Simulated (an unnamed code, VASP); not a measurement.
NbSi in VASP and in the unnamed code

POSCAR

```
NbSi
1.0
    3.1564400000      0.0000000000      0.0000000000
    0.0000000000      3.1564400000      0.0000000000
    0.0000000000      0.0000000000      3.1564400000
Nb Si
1 1
Direct
    0.0000000000      0.0000000000      0.0000000000
    0.5000000000      0.5000000000      0.5000000000
```

INCAR.step1

```
  PREC = Accurate
  ENCUT = 600
  ISMEAR = -1
  SIGMA = 0.05
  LREAL = False
  LASPH = True
  NELM = 150
  LMAXMIX = 4
  LDAU = True
  LDAUTYPE = 2
  LDAUL = 2 -1
  LDAUU = 5 0
  LDAUJ = 0 0
  GGA = PE
  ALGO = Normal
  EDIFF = 1E-4
  LWAVE = True
  LCHARG = False
```

INCAR.step2

```
  PREC = Accurate
  ENCUT = 600
  EDIFF = 1E-7
  ISMEAR = -1
  SIGMA = 0.05
  LREAL = False
  LASPH = True
  NELM = 150
  ALGO = Normal
  ISIF = 3
  LWAVE = False
  LCHARG = False
  LMAXMIX = 4
  LDAU = True
  LDAUTYPE = 2
  LDAUL = 2 -1
  LDAUU = 5 0
  LDAUJ = 0 0
  LDAUPRINT = 1
  METAGGA = R2SCAN
  LMIXTAU = True
  IBRION = 2
  NSW = 60
  EDIFFG = -0.01
  ISTART = 1
```

The input KPOINTS:

```
Automatic mesh
0
Gamma
  8 8 8
```

File input.yaml:

```yaml
crystal:
  lattice:
    - [3.15644, 0.0, 0.0]
    - [0.0, 3.15644, 0.0]
    - [0.0, 0.0, 3.15644]
  atoms:
    - { symbol: Nb, position: [0.0, 0.0, 0.0] }
    - { symbol: Si, position: [0.5, 0.5, 0.5] }
hamiltonian:
  xc: r2scan
  pseudopotentials: { kind: paw }
  hubbard: { sites: [{ species: Nb, l: d, u_eff: 5.0 }] }
kpoints:
  mp_grid: { grid: [8, 8, 8] }
scf:
  occupations: { method: fermi_dirac, width: 0.05 }
output:
  forces: true
  stress: true
  eigenvalues: true
relax:
  f_tol: 0.01
  max_steps: 40
  cell: { stress_tol: 0.05 }
```

Alike in both runs: task relaxation of cell and atoms; functional r2SCAN; k mesh 8 × 8 × 8; occupations fermi-dirac, width 0.05 eV; no spin polarisation; Hubbard terms Nb d U = 5.0 eV.

|  | VASP | unnamed code |
| --- | --- | --- |
| version | VASP 6.6.1 | unnamed code |
| potentials or method | VASP PAW PBE potentials, release 64 (Nb_sv, Si) | unnamed-code PAW |
| plane-wave cutoff (eV) | 600 | 500 |
| valence electrons in the cell | 17 | 17 |

|  | VASP | unnamed code | unnamed code less VASP |
| --- | --- | --- | --- |
| gap on the k mesh at the Fermi level, each at its own relaxed structure (eV) | none | none | - |
| relaxed volume (Å³/atom) | 16.31 | 15.96 | -0.348 |
| relaxed length of the cell vector where the two differ most in proportion (Å) | 3.195 | 3.172 | -0.0229 |

VASP's potentials were made for PBE, not for r2SCAN. The programs project onto different local orbitals, so the same U acts differently, and such runs can settle in different states. A gap of «none» marks a metal or a gap that the smearing closes.

Noted on the unnamed code's run: the plane-wave basis is chosen anew once the cell has moved, so the energies of steps on either side of that aren't comparable.

How long it took:

- unnamed code: 5.3 s of wall time on 2 threads of an Arm Neoverse V2, started by `dft run input.yaml --threads 2 --pin off --max-ram 5632MiB --backend cpu --events-out ev --progress --plain --runs-dir out`.

Each run was timed once on a shared host, so it is rough. The unnamed code's time covers its whole relaxation, of 4 steps. The unnamed code was a development build.
